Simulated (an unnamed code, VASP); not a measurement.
## As in VASP and in the unnamed code

The input INCAR:

```
ALGO = Normal
EDIFF = 1E-6
ENCUT = 510
GGA = PE
GGA_COMPAT = False
ISIF = 2
ISMEAR = 0
LASPH = True
LCHARG = True
LELF = True
LREAL = False
LVHAR = True
LWAVE = False
NBANDS = 22
NELM = 120
PREC = Accurate
SIGMA = 0.15
```

File KPOINTS:

```
k-points
0
Gamma
  18 18 18
```

POSCAR

```
As
1.0
    1.8797494575      1.0852738553      3.4857700000
   -1.8797494575      1.0852738553      3.4857700000
    0.0000000000     -2.1705477106      3.4857700000
As
2
Direct
    0.2275400000      0.2275400000      0.2275400000
    0.7724600000      0.7724600000      0.7724600000
```

Input for the unnamed code:

```yaml
crystal:
  lattice:
    - [1.8797494575, 1.0852738553, 3.48577]
    - [-1.8797494575, 1.0852738553, 3.48577]
    - [0.0, -2.1705477106, 3.48577]
  atoms:
    - { symbol: As, position: [0.22754, 0.22754, 0.22754] }
    - { symbol: As, position: [0.77246, 0.77246, 0.77246] }
basis:
  ecutwfc: 420
kpoints:
  mp_grid: { grid: [18, 18, 18] }
hamiltonian:
  xc: pbe
scf:
  occupations: { method: gaussian, width: 0.15 }
output:
  forces: true
  stress: true
  eigenvalues: true
```

Alike in both runs: task single point; functional PBE; k mesh 18 × 18 × 18; occupations gaussian, width 0.15 eV; no spin polarisation.

|  | VASP | unnamed code |
| --- | --- | --- |
| version | VASP 6.6.1 | unnamed code |
| potentials or method | VASP PAW PBE potentials, release 64 (As_d) | scalar-relativistic, plane waves, PAW |
| plane-wave cutoff (eV) | 510 | 420 |
| valence electrons in the cell | 30 | 30 |

|  | VASP | unnamed code | unnamed code less VASP |
| --- | --- | --- | --- |
| gap on the k mesh at the Fermi level (eV) | none | none | - |
| pressure (GPa) | 3.7 | 3.6 | -0.04 |
| traceless stress, the component that is largest in VASP (GPa) | -0.61 | -0.59 | +0.015 |
| rms of the force components (eV/Å) | 0.131 | 0.123 | -0.0080 |

Atom by atom the forces differ by 0.008 eV/Å (rms over components). A gap of «none» marks a metal or a gap that the smearing closes.

Cost of the runs:

|  | VASP | unnamed code |
| --- | --- | --- |
| wall time | not given | 22 s |
| run on | 1 core | 1 thread |
| processor | Intel Xeon Platinum 8259CL (Skylake/Cascade Lake) | Arm Neoverse V2 |
| launch command | `mpirun -np 1 vasp_std > vasp.out` | `dft run input.yaml --threads 1 --pin off --max-ram 2560MiB --backend cpu --events-out ev --progress --plain --runs-dir out` |

Each run was timed once on a host shared with other jobs, which can slow it. A time includes anything else that the run computed. The unnamed code was a development build. These times show the scale of the cost.
